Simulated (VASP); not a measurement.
A run of VASP 6.6.1 is set up as follows.

File INCAR:

```
SYSTEM = ZrSnO4
  ALGO = Normal
  EDIFF = 1E-6
  EDIFFG = -0.005
  ENCUT = 600
  GGA = PE
  IBRION = 2
  ISIF = 3
  ISMEAR = -1
  LASPH = .TRUE.
  LCHARG = .FALSE.
  LREAL = .FALSE.
  LWAVE = .FALSE.
  NELM = 80
  NSW = 80
  PREC = Accurate
  SIGMA = 0.02
```

Contents of KPOINTS:

```
k-points
0
G
  8 8 6
  0 0 0
```

File POSCAR:

```
ZrSnO4
1.0
    3.3833529300      0.0000000000      0.0000000000
    0.0000000000      3.3833529300      0.0000000000
    0.0000000000      0.0000000000      4.9179698400
Zr Sn O
1 1 4
Direct
    0.5000000000      0.5000000000      0.5000000000
    0.0000000000      0.0000000000      0.0000000000
    0.5000000000      0.0000000000      0.6972078800
    0.0000000000      0.5000000000      0.8027921200
    0.0000000000      0.5000000000      0.3027921200
    0.5000000000      0.0000000000      0.1972078800
```

Potentials or basis: VASP PAW PBE potentials, release 64 (Zr_sv, Sn_d, O).

The run is started by

```console
$ cat potpaw_PBE.64/Zr_sv/POTCAR potpaw_PBE.64/Sn_d/POTCAR potpaw_PBE.64/O/POTCAR > POTCAR
$ mpirun -np 1 vasp_std > vasp.out
```

Problem. Predict the band gap on the k mesh.

Solution. 1.76 eV (least direct gap 1.85 eV).

Problem. Predict the space group after relaxing (to 0.1 Å).

Solution. P-4m2 (No. 115).

Problem. Estimate the relaxed cell.

Solution. a = 3.612 Å, b = 3.612 Å, c = 5.436 Å, α = 90.00°, β = 90.00°, γ = 90.00°.

Problem. Predict the relaxed volume.

Solution. 11.82 Å³/atom.

Step by step:
```csv
step,energy change (eV),largest force (eV/Å),pressure (GPa),volume (Å³)
1,0.0000,0.9791,68.36,56.30
2,1.5654,1.8520,-34.55,95.62
3,-2.2628,0.7852,-3.43,70.31
4,-2.2775,0.7080,-0.69,69.35
5,-2.2785,0.6801,0.31,69.02
6,-2.3211,0.4157,0.27,69.36
7,-2.3444,0.6133,0.49,69.82
8,-2.3775,0.3656,-0.20,70.43
9,-2.3920,0.0573,-0.79,71.19
10,-2.3911,0.0666,1.37,70.52
11,-2.3931,0.0461,0.12,70.90
12,-2.3933,0.0092,-0.05,70.95
13,-2.3933,0.0060,-0.01,70.95
14,-2.3933,0.0057,-0.03,70.95
15,-2.3933,0.0048,0.02,70.93
```

Caveat: the volume moved by over 15 % at a fixed basis, so the end points are rough; spin-orbit coupling is left out, which moves the levels of the heavy elements. A k mesh can miss the band edges.

The PBE cell relaxation behind this (6 atoms in its input) took 31 min of wall time on one MPI rank of Intel Xeon 8259CL. The host was shared, so the time is rough.
